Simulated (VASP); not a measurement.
# CdO2 (P-3m1) in VASP: further runs

Runs on CdO2. Level: r2SCAN. Tasks: single point.

Everything below comes from runs of VASP 6.6.1. Logs are shortened: lines on timing, memory, paths and dates and some standing lists are left out, and cuts for length are marked.

### Step 1. The cell of the first run

The structure is trigonal, space group P-3m1 (No. 164). Conventional cell: a = 3.378 Å, b = 3.378 Å, c = 3.620 Å, α = 90.00°, β = 90.00°, γ = 120.00°. Within 2.9 Å of Cd (site symmetry -3m) lie 6 O at 2.19 Å. O (site symmetry 3m) has 3 Cd at 2.19 Å and 6 O at 2.53 to 2.80 Å within 2.9 Å.

### Step 2. Single point, r2SCAN

File POSCAR:

```
CdO2
1.0
    3.3782667800      0.0000000000      0.0000000000
   -1.6891333900      2.9256648522      0.0000000000
    0.0000000000      0.0000000000      3.6202161438
Cd O
1 2
Direct
    0.0000000000      0.0000000000      0.0000000000
    0.6666666667      0.3333333333      0.7219112147
    0.3333333333      0.6666666667      0.2780887853
```

File INCAR.step1:

```
PREC = Accurate
ENCUT = 770
ISMEAR = -1
SIGMA = 0.1
LREAL = F
LASPH = T
NELM = 120
NBANDS = 23
GGA = PE
ALGO = Normal
EDIFF = 1E-5
LWAVE = T
LCHARG = F
GGA_COMPAT = F
```

File INCAR.step2:

```
PREC = Accurate
ENCUT = 770
EDIFF = 1E-6
ISMEAR = -1
SIGMA = 0.1
LREAL = F
LASPH = T
NELM = 120
ALGO = Normal
ISIF = 2
LWAVE = F
LCHARG = F
METAGGA = R2SCAN
LMIXTAU = T
NBANDS = 23
ISTART = 1
GGA_COMPAT = F
```

File KPOINTS:

```
regular mesh
0
Gamma
  9 9 6
```

Potentials or basis: VASP PAW PBE potentials, release 64 (Cd_sv_GW, O).

The run is started by

```bash
> cat potpaw_PBE.64/Cd_sv_GW/POTCAR potpaw_PBE.64/O/POTCAR > POTCAR
> cp INCAR.step1 INCAR
> mpirun -np 1 vasp_std > vasp.out
> cp INCAR.step2 INCAR
> mpirun -np 1 vasp_std > vasp.out
```

OUTCAR:

```text
PREC = Accurate
   ENCUT = 770
   EDIFF = 1E-6
   ISMEAR = -1
   LREAL = F
   LASPH = T
   NELM = 120
   ISIF = 2
   METAGGA = R2SCAN
   ISTART = 1

 ion  position               nearest neighbor table
   1  0.000  0.000  0.000-   2 2.19   3 2.19   3 2.19   2 2.19   2 2.19   3 2.19
   2  0.667  0.333  0.722-   1 2.19   1 2.19   1 2.19
   3  0.333  0.667  0.278-   1 2.19   1 2.19   1 2.19

  LATTYP: Found a hexagonal cell.
 ALAT       =     3.3782667800
 C/A-ratio  =     1.0716193775

  Lattice vectors:

 A1 = (   3.3782667800,   0.0000000000,   0.0000000000)
 A2 = (  -1.6891333900,   2.9256648522,   0.0000000000)
 A3 = (   0.0000000000,   0.0000000000,   3.6202161438)

Analysis of symmetry for initial positions (statically):
=====================================================================
 Subroutine PRICEL returns:
 Original cell was already a primitive cell.

 Routine SETGRP: Setting up the symmetry group for a
 hexagonal supercell.

 Subroutine GETGRP returns: Found 12 space group operations
 (whereof 12 operations were pure point group operations)
 out of a pool of 24 trial point group operations.

The static configuration has the point symmetry D_3d.

Analysis of symmetry for dynamics (positions and initial velocities):
=====================================================================
 Subroutine PRICEL returns:
 Original cell was already a primitive cell.

 Routine SETGRP: Setting up the symmetry group for a
 hexagonal supercell.

 Subroutine GETGRP returns: Found 12 space group operations
 (whereof 12 operations were pure point group operations)
 out of a pool of 24 trial point group operations.

The dynamic configuration has the point symmetry D_3d.

 Subroutine INISYM returns: Found 12 space group operations
 (whereof 12 operations are pure point group operations),
 and found     1 'primitive' translations

----------------------------------------------------------------------------------------

                                     Primitive cell

  volume of cell :      35.7810

  direct lattice vectors                    reciprocal lattice vectors
     3.378266780  0.000000000  0.000000000     0.296009778  0.170901325  0.000000000
    -1.689133390  2.925664852  0.000000000     0.000000000  0.341802650  0.000000000
     0.000000000  0.000000000  3.620216144     0.000000000  0.000000000  0.276226601

  length of vectors
     3.378266780  3.378266780  3.620216144     0.341802650  0.341802650  0.276226601

  position of ions in fractional coordinates (direct lattice)
     0.000000000  0.000000000  0.000000000
     0.666666667  0.333333333  0.721911215
     0.333333333  0.666666667  0.278088785

  ion indices of the primitive-cell ions
   primitive index   ion index
                 1           1
                 2           2
                 3           3

----------------------------------------------------------------------------------------

 KPOINTS: regular mesh

Automatic generation of k-mesh.
 Grid dimensions read from file:
 generate k-points for:    9    9    6

 Generating k-lattice:

  Cartesian coordinates                     Fractional coordinates (reciprocal lattice)
     0.032889975  0.018989036  0.000000000     0.111111111 -0.000000000  0.000000000
     0.000000000  0.037978072  0.000000000     0.000000000  0.111111111  0.000000000
     0.000000000  0.000000000  0.046037767     0.000000000  0.000000000  0.166666667

  Length of vectors
     0.037978072  0.037978072  0.046037767

  Shift w.r.t. Gamma in fractional coordinates (k-lattice)
     0.000000000  0.000000000  0.000000000

 Subroutine IBZKPT returns following result:
 ===========================================

 Found     62 irreducible k-points:

 Following reciprocal coordinates:
            Coordinates               Weight
  0.000000  0.000000  0.000000      1.000000
  0.111111  0.000000  0.000000      6.000000
  0.222222  0.000000  0.000000      6.000000
  0.333333  0.000000  0.000000      6.000000
  0.444444  0.000000  0.000000      6.000000
  0.111111  0.111111  0.000000      6.000000
[... 16 lines left out ...]
  0.222222  0.111111  0.166667     12.000000
 -0.111111  0.333333  0.166667     12.000000
 [... further k-points ...]
   k-points           NKPTS =     62   k-points in BZ     NKDIM =     62   number of bands    NBANDS=     23
   number of dos      NEDOS =    301   number of ions     NIONS =      3
   total plane-waves  NPLWV =  36864
   dimension x,y,z NGX =    32 NGY =   32 NGZ =   36
   dimension x,y,z NGXF=    64 NGYF=   64 NGZF=   72
   ions per type =               1   2
   NGX,Y,Z   is equivalent  to a cutoff of  15.75, 15.75, 16.53 a.u.
   NGXF,Y,Z  is equivalent  to a cutoff of  31.49, 31.49, 33.06 a.u.
 SYSTEM =  unknown system
   PREC   = accura    normal or accurate (medium, high low for compatibility)
   ISTART =      1    job   : 0-new  1-cont  2-samecut
   ICHARG =      0    charge: 1-file 2-atom 10-const
   ISPIN  =      1    spin polarized calculation?
   LNONCOLLINEAR =      F non collinear calculations
   LSORBIT =      F    spin-orbit coupling
   LASPH  =      T    aspherical Exc in radial PAW
   ENCUT  =  770.0 eV  56.59 Ry    7.52 a.u.   7.64  7.64  8.19*2*pi/ulx,y,z
   NELM   =    120;   NELMIN=  2; NELMDL=  0     # of ELM steps
   EDIFF  = 0.1E-05   stopping-criterion for ELM
   LREAL  =      F    real-space projection
   EDIFFG = 0.1E-04   stopping-criterion for IOM
   NSW    =      0    number of steps for IOM
   IBRION =     -1    ionic relax: 0-MD 1-quasi-New 2-CG
   NFREE  =      0    steps in history (QN), initial steepest desc. (CG)
   ISIF   =      2    stress and relaxation
   ISYM   =      2    0-nonsym 1-usesym 2-fastsym
   POTIM  = 0.5000    time-step for ionic-motion
   TEBEG  =    0.0;   TEEND  =   0.0 temperature during run
   PSTRESS=    0.0 pullay stress
   NELECT =      32.0000    total number of electrons
   NUPDOWN=      -1.0000    fix difference up-down
   EMIN   =  10.00;   EMAX   =-10.00  energy-range for DOS
   EFERMI =   0.00;   METHOD = LEGACY
   ISMEAR =    -1;   SIGMA  =   0.10  broadening in eV -4-tet -1-fermi 0-gaus
   EFERMI_NEDOS =   21; number of points for ismear=-14 and -15
   IALGO  =     38    algorithm
   IMIX   =      4    mixing-type and parameters
     AMIX     =   0.40;   BMIX     =  1.00
     AMIX_MAG =   1.60;   BMIX_MAG =  1.00
  volume/ion in A,a.u.               =      11.93        80.49
  Fermi-wavevector in a.u.,A,eV,Ry     =   1.577274  2.980616 33.848483  2.487793
  Thomas-Fermi vector in A             =   2.677981
   LORBIT       =      0    0 simple, 1 ext, 2 COOP (PROOUT), +10 PAW based schemes
   METAGGA = R2SCAN    functional components
   LHFCALC =     F    Hartree Fock is set to
   AEXX    =    0.0000 exact exchange contribution
   IVDW    =     0    specifies the selected vdW correction
   LEPSILON=     F    determine dielectric tensor
   LRPA    =     F    only Hartree local field effects (RPA)
 non-spin polarized calculation
  energy-cutoff  :      770.00
  volume of cell :       35.78
 maximum number of plane-waves:      1751
 NGX is ok and might be reduce to    32

 number of electron      31.9999996 magnetization

 Free energy of the ion-electron system (eV)
  ---------------------------------------------------
  ext. energy  EPLUGINS =         0.00000000
  ---------------------------------------------------
  free energy    TOTEN  =       -32.21469213 eV

  energy without entropy =      -32.11415845  energy(sigma->0) =      -32.16442529

 E-fermi :   2.9047     XC(G=0): -12.1693

 val. band max:        2.8995982663   @ k =   0.2222   0.0000   0.3333
 cond. band min:       2.9199887348   @ k =   0.1111   0.0000   0.5000
 fundamental gap:      0.0203904684
 Fermi energy:         2.9046752775

 k-point     1 :       0.0000    0.0000    0.0000
  band No.  band energies     occupation
      1    -100.6003      2.00000
      2     -60.7520      2.00000
      3     -60.7416      2.00000
      4     -60.7416      2.00000
      5     -16.2112      2.00000
      6     -13.9794      2.00000
[... 15 lines left out ...]
     22      20.4831      0.00000
     23      24.7842      0.00000

 k-point     2 :       0.1111    0.0000    0.0000
  band No.  band energies     occupation
      1    -100.6002      2.00000
      2     -60.7519      2.00000
      3     -60.7429      2.00000
      4     -60.7419      2.00000
      5     -16.1244      2.00000
      6     -14.0582      2.00000
[... 15 lines left out ...]
     22      20.8815      0.00000
     23      22.9520      0.00000

 k-point     3 :       0.2222    0.0000    0.0000
  band No.  band energies     occupation
      1    -100.6000      2.00000
      2     -60.7515      2.00000
      3     -60.7461      2.00000
      4     -60.7428      2.00000
      5     -15.8864      2.00000
      6     -14.2625      2.00000
[... 15 lines left out ...]
     22      20.4263      0.00000
     23      21.4240      0.00000

 k-point     4 :       0.3333    0.0000    0.0000
  band No.  band energies     occupation
      1    -100.5999      2.00000
      2     -60.7511      2.00000
      3     -60.7498      2.00000
      4     -60.7437      2.00000
      5     -15.5601      2.00000
      6     -14.5267      2.00000
[... 15 lines left out ...]
     22      19.2727      0.00000
     23      20.6143      0.00000

 k-point     5 :       0.4444    0.0000    0.0000
  band No.  band energies     occupation
      1    -100.5998      2.00000
      2     -60.7523      2.00000
      3     -60.7508      2.00000
      4     -60.7443      2.00000
      5     -15.2421      2.00000
      6     -14.7902      2.00000
[... 434 lines left out ...]
 k-point    22 :       0.1111    0.1111    0.1667
  band No.  band energies     occupation
      1    -100.6001      2.00000
      2     -60.7522      2.00000
      3     -60.7450      2.00000
      4     -60.7426      2.00000
      5     -15.8478      2.00000
      6     -14.3160      2.00000
[... 15 lines left out ...]
     22      19.2278      0.00000
     23      23.0834      0.00000

 k-point    23 :       0.2222    0.1111    0.1667
  band No.  band energies     occupation
      1    -100.5999      2.00000
      2     -60.7517      2.00000
      3     -60.7482      2.00000
      4     -60.7438      2.00000
      5     -15.5778      2.00000
      6     -14.5206      2.00000
[... 15 lines left out ...]
     22      19.0494      0.00000
     23      23.5374      0.00000

 k-point    24 :      -0.1111    0.3333    0.1667
  band No.  band energies     occupation
      1    -100.5999      2.00000
      2     -60.7517      2.00000
      3     -60.7482      2.00000
      4     -60.7437      2.00000
      5     -15.6098      2.00000
      6     -14.4723      2.00000
[... 15 lines left out ...]
     22      19.6574      0.00000
     23      22.4352      0.00000

 [... further k-points ...]

------------------------ aborting loop because EDIFF is reached ----------------------------------------

  FORCE on cell =-STRESS in cart. coord.  units (eV):
  Direction    XX          YY          ZZ          XY          YZ          ZX
  --------------------------------------------------------------------------------------
  -------------------------------------------------------------------------------------
  Total       -0.0423038     -0.0423038     -0.0897418     -0.0000000      0.0000000      0.0000000
  in kB       -1.8942470     -1.8942470     -4.0183939     -0.0000000      0.0000000      0.0000000
  external PRESSURE =      -2.6022960 kB  Pullay stress =       0.0000000 kB

 VOLUME and BASIS-vectors are now :
 -----------------------------------------------------------------------------
  energy-cutoff  :      770.00
  volume of cell :       35.78
      direct lattice vectors                 reciprocal lattice vectors
     3.378266780  0.000000000  0.000000000     0.296009778  0.170901325  0.000000000
    -1.689133390  2.925664852  0.000000000     0.000000000  0.341802650  0.000000000
     0.000000000  0.000000000  3.620216144     0.000000000  0.000000000  0.276226601

 POSITION                                       TOTAL-FORCE (eV/Angst)
 -----------------------------------------------------------------------------------
      0.00000      0.00000      0.00000        -0.000000      0.000000      0.000000
      1.68913      0.97522      2.61347         0.000000     -0.000000     -0.002137
     -0.00000      1.95044      1.00674         0.000000      0.000000      0.002137
 -----------------------------------------------------------------------------------
    total drift:                                0.000000      0.000000      0.000000

  FREE ENERGIE OF THE ION-ELECTRON SYSTEM (eV)
  ---------------------------------------------------
  free  energy   TOTEN  =       -32.2146921271 eV

  energy  without entropy=      -32.1141584545  energy(sigma->0) =      -32.16442529
```

Run time: 4.1 min. Hardware: 1 thread of Intel Xeon Platinum 8259CL at 2.50GHz (Skylake/Cascade Lake), shared host; peak memory 0.27 GiB.

What came out:

| Property | Result |
| --- | --- |
| Free energy | -32.2147 eV |
| Pressure | -0.3 GPa |
| Band gap on the k mesh | zero (bands 16 and 17 overlap by 1.66 eV) |

Forces in eV/Å, atoms in the order of the input:
```
Cd   0.000  0.000  0.000
O    0.000  0.000 -0.002
O    0.000  0.000  0.002
```

Caveat: the PAW data sets were made with another functional, which shifts forces and pressure a little.

### Step 3. Single point, r2SCAN

This run uses another cell than the first one, of 11.68 Å³/atom.

File POSCAR:

```
CdO2
1.0
    3.3657633587      0.0000000000      0.0000000000
   -1.6828816794      2.9148365718      0.0000000000
    0.0000000000      0.0000000000      3.5718329460
Cd O
1 2
Direct
    0.0000000000      0.0000000000      0.0000000000
    0.6666666667      0.3333333333      0.7187693406
    0.3333333333      0.6666666667      0.2812306594
```

File INCAR.step1:

```
SYSTEM = CdO2
PREC = Accurate
ENCUT = 770
ISMEAR = -1
SIGMA = 0.1
LREAL = .False.
LASPH = .True.
NELM = 120
NBANDS = 23
GGA = PE
ALGO = Normal
EDIFF = 1E-5
LWAVE = .True.
LCHARG = .False.
GGA_COMPAT = .False.
```

File INCAR.step2:

```
SYSTEM = CdO2
PREC = Accurate
ENCUT = 770
EDIFF = 1E-6
ISMEAR = -1
SIGMA = 0.1
LREAL = .False.
LASPH = .True.
NELM = 120
ALGO = Normal
ISIF = 2
LWAVE = .False.
LCHARG = .False.
METAGGA = R2SCAN
LMIXTAU = .True.
NBANDS = 23
ISTART = 1
GGA_COMPAT = .False.
```

File KPOINTS:

```
regular mesh
0
Gamma
  9 9 6
  0 0 0
```

Potentials or basis: VASP PAW PBE potentials, release 64 (Cd_sv_GW, O).

The run is started by

```bash
> cat potpaw_PBE.64/Cd_sv_GW/POTCAR potpaw_PBE.64/O/POTCAR > POTCAR
> cp INCAR.step1 INCAR
> mpirun -np 1 vasp_std > vasp.out
> cp INCAR.step2 INCAR
> mpirun -np 1 vasp_std > vasp.out
```

Wall time 4.1 min (1 thread of AMD EPYC 7R13 (Zen 3), shared host); peak memory 0.22 GiB.

Results (log left out):

- Free energy: -32.2101 eV
- Pressure: 1.7 GPa
- Largest force: 0.004 eV/Å
- Band gap on the k mesh: zero (bands 16 and 17 overlap by 1.66 eV)

Forces on the atoms (eV/Å):
```
Cd   0.000  0.000  0.000
O    0.000  0.000 -0.004
O    0.000  0.000  0.004
```

Stress tensor (GPa, compression positive):
```
1.82 0.00 0.00
0.00 1.82 0.00
0.00 0.00 1.58
```

Levels at points of the mesh, in eV from the Fermi level:
```
           k point  band 12  band 13  band 14  band 15  band 16  band 17  band 18  band 19  band 20  band 21
(0.00, 0.00, 0.00)    -2.54    -1.16    -1.16    -0.51    -0.51    -0.01     4.12     9.88    14.93    14.93
(0.00, 0.00, 0.50)    -2.32    -2.30    -1.91    -1.91     0.37     0.37     7.63     8.01    15.39    15.39
```

Caveat: the PAW data sets were made with another functional, which shifts forces and pressure a little.

The gap in the log of VASP goes by the Fermi energy; the results here count the filled bands.